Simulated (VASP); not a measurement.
# In3TeMo3 (R3m) in VASP: a series of runs

The runs below take In3TeMo3 through single point, with PBE.

All numbers are computed with VASP 6.6.1; they aren't measurements. Logs are shortened: lines on timing, memory, paths and dates and some standing lists are left out, and cuts for length are marked.

## (1) The cell of the first run

The structure is trigonal, space group R3m (No. 160). Conventional cell: a = 8.295 Å, b = 8.295 Å, c = 7.046 Å, α = 90.00°, β = 90.00°, γ = 120.00°. In (site symmetry m) has 5 Mo at 2.78 to 2.91 Å and 2 Te at 3.04 to 3.54 Å and 6 In at 3.16 to 3.50 Å within 3.7 Å. Within 3.7 Å of Te (site symmetry 3m) lie 6 Mo at 2.79 to 2.84 Å and 6 In at 3.04 to 3.54 Å. Mo (site symmetry m) has 5 In at 2.78 to 2.91 Å and 2 Te at 2.79 to 2.84 Å and 6 Mo at 3.41 to 3.43 Å within 3.7 Å.

The cell was generated, and may not be a known phase.

## (2) Single point, PBE

INCAR

```
ALGO = Normal
EDIFF = 1E-6
ENCUT = 500
GGA = PE
GGA_COMPAT = False
ISIF = 2
ISMEAR = 0
LASPH = True
LCHARG = False
LREAL = False
LWAVE = False
NBANDS = 52
NELM = 120
PREC = Accurate
SIGMA = 0.2
```

KPOINTS

```
k-points
0
Gamma
  3 3 3
```

POSCAR

```
In3TeMo3
1.0
    4.1472752675      2.3944304903      2.3486065394
   -4.1472752675      2.3944304903      2.3486065394
    0.0000000000     -4.7888609859      2.3486065340
In Te Mo
3 1 3
Direct
    0.1089895991      0.4903012682      0.1089895991
    0.4903012682      0.1089895991      0.1089895991
    0.1089895991      0.1089895991      0.4903012682
    0.8060151506      0.8060151506      0.8060151506
    0.2508579382      0.6619227174      0.6619227174
    0.6619227174      0.6619227174      0.2508579382
    0.6619227174      0.2508579382      0.6619227174
```

Potentials or basis: VASP PAW PBE potentials, release 64 (In_d, Te, Mo_sv).

Run with:

```bash
> cat potpaw_PBE.64/In_d/POTCAR potpaw_PBE.64/Te/POTCAR potpaw_PBE.64/Mo_sv/POTCAR > POTCAR
> mpirun -np 1 vasp_std > vasp.out
```

OUTCAR:

```text
EDIFF = 1E-6
   ENCUT = 500
   GGA = PE
   ISIF = 2
   ISMEAR = 0
   LASPH = True
   LREAL = False
   NELM = 120
   PREC = Accurate

 ion  position               nearest neighbor table
   1  0.109  0.490  0.109-   5 2.78   6 2.78   7 2.84   5 2.91   6 2.91   4 3.04   3 3.16   2 3.16
                             2 3.50   2 3.50   3 3.50   3 3.50   4 3.54
   2  0.490  0.109  0.109-   7 2.78   6 2.78   5 2.84   7 2.91   6 2.91   4 3.04   3 3.16   1 3.16
                             1 3.50   1 3.50   3 3.50   3 3.50   4 3.54
   3  0.109  0.109  0.490-   7 2.78   5 2.78   6 2.84   5 2.91   7 2.91   4 3.04   1 3.16   2 3.16
                             1 3.50   2 3.50   1 3.50   2 3.50   4 3.54
   4  0.806  0.806  0.806-   6 2.79   7 2.79   5 2.79   6 2.84   7 2.84   5 2.84   3 3.04   2 3.04
                             1 3.04   3 3.54   2 3.54   1 3.54
   5  0.251  0.662  0.662-   1 2.78   3 2.78   4 2.79   2 2.84   4 2.84   1 2.91   3 2.91   6 3.41
                             7 3.41   7 3.43   7 3.43   6 3.43   6 3.43
   6  0.662  0.662  0.251-   2 2.78   1 2.78   4 2.79   3 2.84   4 2.84   1 2.91   2 2.91   5 3.41
                             7 3.41   5 3.43   7 3.43   7 3.43   5 3.43
   7  0.662  0.251  0.662-   2 2.78   3 2.78   4 2.79   1 2.84   4 2.84   2 2.91   3 2.91   6 3.41
                             5 3.41   5 3.43   5 3.43   6 3.43   6 3.43

  LATTYP: Found a trigonal (rhomboedric) cell.
 ALAT       =     5.3337737292
 COS(alpha) =    -0.2091677160

  Lattice vectors:

 A1 = (   4.1472752675,   2.3944304903,   2.3486065394)
 A2 = (  -4.1472752675,   2.3944304903,   2.3486065394)
 A3 = (   0.0000000000,  -4.7888609859,   2.3486065340)

Analysis of symmetry for initial positions (statically):
=====================================================================
 Subroutine PRICEL returns:
 Original cell was already a primitive cell.

 Routine SETGRP: Setting up the symmetry group for a
 trigonal (rhombohedral) supercell.

 Subroutine GETGRP returns: Found  6 space group operations
 (whereof  6 operations were pure point group operations)
 out of a pool of 12 trial point group operations.

The static configuration has the point symmetry C_3v.

Analysis of symmetry for dynamics (positions and initial velocities):
=====================================================================
 Subroutine PRICEL returns:
 Original cell was already a primitive cell.

 Routine SETGRP: Setting up the symmetry group for a
 trigonal (rhombohedral) supercell.

 Subroutine GETGRP returns: Found  6 space group operations
 (whereof  6 operations were pure point group operations)
 out of a pool of 12 trial point group operations.

The dynamic configuration has the point symmetry C_3v.

 Subroutine INISYM returns: Found  6 space group operations
 (whereof  6 operations are pure point group operations),
 and found     1 'primitive' translations

----------------------------------------------------------------------------------------

                                     Primitive cell

  volume of cell :     139.9351

  direct lattice vectors                    reciprocal lattice vectors
     4.147275268  2.394430490  2.348606539     0.120561084  0.069605974  0.141928130
    -4.147275268  2.394430490  2.348606539    -0.120561084  0.069605974  0.141928130
     0.000000000 -4.788860986  2.348606534     0.000000000 -0.139211948  0.141928130

  length of vectors
     5.333773729  5.333773729  5.333773729     0.198805333  0.198805333  0.198805333

  position of ions in fractional coordinates (direct lattice)
     0.108989599  0.490301268  0.108989599
     0.490301268  0.108989599  0.108989599
     0.108989599  0.108989599  0.490301268
     0.806015151  0.806015151  0.806015151
     0.250857938  0.661922717  0.661922717
     0.661922717  0.661922717  0.250857938
     0.661922717  0.250857938  0.661922717

  ion indices of the primitive-cell ions
   primitive index   ion index
                 1           1
                 2           2
                 3           3
                 4           4
                 5           5
                 6           6
                 7           7

----------------------------------------------------------------------------------------

 KPOINTS: k-points

Automatic generation of k-mesh.
 Grid dimensions read from file:
 generate k-points for:    3    3    3

 Generating k-lattice:

  Cartesian coordinates                     Fractional coordinates (reciprocal lattice)
     0.040187028  0.023201991  0.047309377     0.333333333 -0.000000000 -0.000000000
    -0.040187028  0.023201991  0.047309377    -0.000000000  0.333333333 -0.000000000
     0.000000000 -0.046403983  0.047309377     0.000000000  0.000000000  0.333333333

  Length of vectors
     0.066268444  0.066268444  0.066268444

  Shift w.r.t. Gamma in fractional coordinates (k-lattice)
     0.000000000  0.000000000  0.000000000

 Subroutine IBZKPT returns following result:
 ===========================================

 Found      6 irreducible k-points:

 Following reciprocal coordinates:
            Coordinates               Weight
  0.000000  0.000000  0.000000      1.000000
  0.333333  0.000000 -0.000000      6.000000
  0.333333  0.333333 -0.000000      6.000000
 -0.333333  0.333333  0.000000      6.000000
  0.333333  0.333333  0.333333      2.000000
 -0.333333  0.333333  0.333333      6.000000
   k-points           NKPTS =      6   k-points in BZ     NKDIM =      6   number of bands    NBANDS=     52
   number of dos      NEDOS =    301   number of ions     NIONS =      7
   total plane-waves  NPLWV =  64000
   dimension x,y,z NGX =    40 NGY =   40 NGZ =   40
   dimension x,y,z NGXF=    80 NGYF=   80 NGZF=   80
   ions per type =               3   1   3
   NGX,Y,Z   is equivalent  to a cutoff of  12.47, 12.47, 12.47 a.u.
   NGXF,Y,Z  is equivalent  to a cutoff of  24.93, 24.93, 24.93 a.u.
 SYSTEM =  unknown system
   PREC   = accura    normal or accurate (medium, high low for compatibility)
   ISTART =      0    job   : 0-new  1-cont  2-samecut
   ICHARG =      2    charge: 1-file 2-atom 10-const
   ISPIN  =      1    spin polarized calculation?
   LNONCOLLINEAR =      F non collinear calculations
   LSORBIT =      F    spin-orbit coupling
   LASPH  =      T    aspherical Exc in radial PAW
   ENCUT  =  500.0 eV  36.75 Ry    6.06 a.u.   9.72  9.72  9.72*2*pi/ulx,y,z
   NELM   =    120;   NELMIN=  2; NELMDL= -5     # of ELM steps
   EDIFF  = 0.1E-05   stopping-criterion for ELM
   LREAL  =      F    real-space projection
[... 7 lines left out ...]
   TEBEG  =    0.0;   TEEND  =   0.0 temperature during run
   PSTRESS=    0.0 pullay stress
   NELECT =      87.0000    total number of electrons
   NUPDOWN=      -1.0000    fix difference up-down
   EMIN   =  10.00;   EMAX   =-10.00  energy-range for DOS
   EFERMI =   0.00;   METHOD = LEGACY
   ISMEAR =     0;   SIGMA  =   0.20  broadening in eV -4-tet -1-fermi 0-gaus
   EFERMI_NEDOS =   21; number of points for ismear=-14 and -15
   IALGO  =     38    algorithm
   IMIX   =      4    mixing-type and parameters
     AMIX     =   0.40;   BMIX     =  1.00
     AMIX_MAG =   1.60;   BMIX_MAG =  1.00
  volume/ion in A,a.u.               =      19.99       134.90
  Fermi-wavevector in a.u.,A,eV,Ry     =   1.397244  2.640409 26.562544  1.952292
  Thomas-Fermi vector in A             =   2.520520
   LORBIT       =      0    0 simple, 1 ext, 2 COOP (PROOUT), +10 PAW based schemes
   GGA     = PE    functional components
   LHFCALC =     F    Hartree Fock is set to
   AEXX    =    0.0000 exact exchange contribution
   IVDW    =     0    specifies the selected vdW correction
   LEPSILON=     F    determine dielectric tensor
   LRPA    =     F    only Hartree local field effects (RPA)
 non-spin polarized calculation
 Gauss-broadening in eV      SIGMA  =   0.20
  energy-cutoff  :      500.00
  volume of cell :      139.94
 maximum number of plane-waves:      3565
   NGX = 19   NGY = 19   NGZ = 19

 number of electron      87.0000013 magnetization

 Free energy of the ion-electron system (eV)
  ---------------------------------------------------
  ext. energy  EPLUGINS =         0.00000000
  ---------------------------------------------------
  free energy    TOTEN  =       -40.60393255 eV

  energy without entropy =      -40.44869523  energy(sigma->0) =      -40.52631389

 E-fermi :  10.2627     XC(G=0): -11.7352

 val. band max:       10.1815874127   @ k =  -0.3333   0.3333   0.3333
 cond. band min:      10.2693527273   @ k =   0.3333   0.3333   0.3333
 fundamental gap:      0.0877653147
 Fermi energy:        10.2626885087

 k-point     1 :       0.0000    0.0000    0.0000
  band No.  band energies     occupation
      1     -50.5587      2.00000
      2     -50.5437      2.00000
      3     -50.5437      2.00000
      4     -24.7778      2.00000
      5     -24.7778      2.00000
      6     -24.7669      2.00000
[... 44 lines left out ...]
     51      13.1861      0.00000
     52      13.1983      0.00000

 k-point     2 :       0.3333    0.0000   -0.0000
  band No.  band energies     occupation
      1     -50.5560      2.00000
      2     -50.5464      2.00000
      3     -50.5437      2.00000
      4     -24.7885      2.00000
      5     -24.7748      2.00000
      6     -24.7432      2.00000
[... 44 lines left out ...]
     51      13.0956      0.00000
     52      13.3642      0.00000

 k-point     3 :       0.3333    0.3333   -0.0000
  band No.  band energies     occupation
      1     -50.5529      2.00000
      2     -50.5486      2.00000
      3     -50.5447      2.00000
      4     -24.8071      2.00000
      5     -24.7545      2.00000
      6     -24.7318      2.00000
[... 44 lines left out ...]
     51      13.2206      0.00000
     52      13.6666      0.00000

 k-point     4 :      -0.3333    0.3333    0.0000
  band No.  band energies     occupation
      1     -50.5544      2.00000
      2     -50.5467      2.00000
      3     -50.5450      2.00000
      4     -24.8113      2.00000
      5     -24.7587      2.00000
      6     -24.7266      2.00000
[... 44 lines left out ...]
     51      13.2849      0.00000
     52      13.9034      0.00000

 k-point     5 :       0.3333    0.3333    0.3333
  band No.  band energies     occupation
      1     -50.5490      2.00000
      2     -50.5485      2.00000
      3     -50.5485      2.00000
      4     -24.8238      2.00000
      5     -24.7295      2.00000
      6     -24.7295      2.00000
[... 44 lines left out ...]
     51      13.8253      0.00000
     52      13.8565      0.00000

 k-point     6 :      -0.3333    0.3333    0.3333
  band No.  band energies     occupation
      1     -50.5527      2.00000
      2     -50.5485      2.00000
      3     -50.5449      2.00000
      4     -24.8318      2.00000
      5     -24.7334      2.00000
      6     -24.7258      2.00000
[... 44 lines left out ...]
     51      13.4507      0.00000
     52      13.4806      0.00000

------------------------ aborting loop because EDIFF is reached ----------------------------------------

  FORCE on cell =-STRESS in cart. coord.  units (eV):
  Direction    XX          YY          ZZ          XY          YZ          ZX
  --------------------------------------------------------------------------------------
  -------------------------------------------------------------------------------------
  Total        0.0532470      0.0532470     -0.1405722      0.0000000      0.0000000      0.0000000
  in kB        0.6096480      0.6096480     -1.6094722      0.0000000      0.0000000      0.0000000
  external PRESSURE =      -0.1300587 kB  Pullay stress =       0.0000000 kB

 VOLUME and BASIS-vectors are now :
 -----------------------------------------------------------------------------
  energy-cutoff  :      500.00
  volume of cell :      139.94
      direct lattice vectors                 reciprocal lattice vectors
     4.147275268  2.394430490  2.348606539     0.120561084  0.069605974  0.141928130
    -4.147275268  2.394430490  2.348606539    -0.120561084  0.069605974  0.141928130
     0.000000000 -4.788860986  2.348606534     0.000000000 -0.139211948  0.141928130

 POSITION                                       TOTAL-FORCE (eV/Angst)
 -----------------------------------------------------------------------------------
     -1.58140      0.91302      1.66347         0.001759     -0.001016      0.019987
      1.58140      0.91302      1.66347        -0.001759     -0.001016      0.019987
      0.00000     -1.82605      1.66347        -0.000000      0.002031      0.019987
      0.00000     -0.00000      5.67904        -0.000000      0.000000     -0.044034
     -1.70480     -0.98427      3.69836         0.059982      0.034631     -0.005309
      0.00000      1.96853      3.69836        -0.000000     -0.069262     -0.005309
      1.70480     -0.98427      3.69836        -0.059982      0.034631     -0.005309
 -----------------------------------------------------------------------------------
    total drift:                                0.000000     -0.000000      0.001234

  FREE ENERGIE OF THE ION-ELECTRON SYSTEM (eV)
  ---------------------------------------------------
  free  energy   TOTEN  =       -40.6039325482 eV

  energy  without entropy=      -40.4486952302  energy(sigma->0) =      -40.52631389
```

It took 85 s on 1 thread of Intel Xeon 8259CL, shared host; peak memory 0.25 GiB.

What came out:

```yaml
Free_energy: -40.6039 eV
Pressure: 0.0 GPa
Largest_force: 0.069 eV/Å
Band_gap_on_the_k_mesh: zero (an odd number of electrons rules out a gap without spin polarisation)
```

Forces in eV/Å, atoms in the order of the input:
```
In   0.002 -0.001  0.020
In  -0.002 -0.001  0.020
In   0.000  0.002  0.020
Te   0.000  0.000 -0.044
Mo   0.060  0.035 -0.005
Mo   0.000 -0.069 -0.005
Mo  -0.060  0.035 -0.005
```

Caveat: the k points lie up to 0.42 Å⁻¹ apart, too coarse for converged energies and pressures of a metal; spin-orbit coupling is left out, which moves the levels of the heavy elements.

## (3) Single point, PBE

INCAR

```
PREC = Accurate
ENCUT = 500
EDIFF = 1E-6
ISMEAR = 0
SIGMA = 0.1
LREAL = False
LASPH = True
NELM = 120
ALGO = Normal
ISIF = 2
LWAVE = False
LCHARG = False
GGA = PE
NBANDS = 52
GGA_COMPAT = False
```

KPOINTS

```
Automatic mesh
0
Gamma
  3 3 3
```

Edit POSCAR of step 2 so:

```diff
@@ -2,5 +2,5 @@
 1.0
-    4.1472752675      2.3944304903      2.3486065394
-   -4.1472752675      2.3944304903      2.3486065394
-    0.0000000000     -4.7888609859      2.3486065340
+    4.1472752675      2.3944304921      2.3486065376
+   -4.1472752675      2.3944304921      2.3486065376
+    0.0000000000     -4.7888609842      2.3486065376
 In Te Mo
```

Potentials or basis: VASP PAW PBE potentials, release 64 (In_d, Te, Mo_sv).

Run with:

```bash
> cat potpaw_PBE.64/In_d/POTCAR potpaw_PBE.64/Te/POTCAR potpaw_PBE.64/Mo_sv/POTCAR > POTCAR
> mpirun -np 1 vasp_std > vasp.out
```

It took 1.7 min on 1 thread of Intel Xeon 8259CL, shared host; peak memory 0.25 GiB.

The run converged. Its results:

| Quantity | Value |
| --- | --- |
| Free energy | -40.5411 eV |
| Pressure | -0.1 GPa |
| Largest force | 0.047 eV/Å |
| Band gap on the k mesh | zero (an odd number of electrons rules out a gap without spin polarisation) |

Forces in eV/Å, atoms in the order of the input:
```
In  -0.005  0.003  0.017
In   0.005  0.003  0.017
In   0.000 -0.006  0.017
Te   0.000  0.000  0.047
Mo   0.006  0.003 -0.032
Mo   0.000 -0.007 -0.032
Mo  -0.006  0.003 -0.032
```

Stress tensor (GPa, compression positive):
```
-0.05  0.00  0.00
 0.00 -0.05  0.00
 0.00  0.00 -0.22
```

Levels at points of the mesh, in eV from the Fermi level:
```tsv
k point	band 41	band 42	band 43	band 44	band 45	band 46
(0.00, 0.00, 0.00)	-1.14	-0.84	-0.34	0.15	0.15	1.10
```

Caveat: the k points lie up to 0.42 Å⁻¹ apart, too coarse for converged energies and pressures of a metal; spin-orbit coupling is left out, which moves the levels of the heavy elements.

The gap in the log of VASP goes by the Fermi energy; the results here count the filled bands.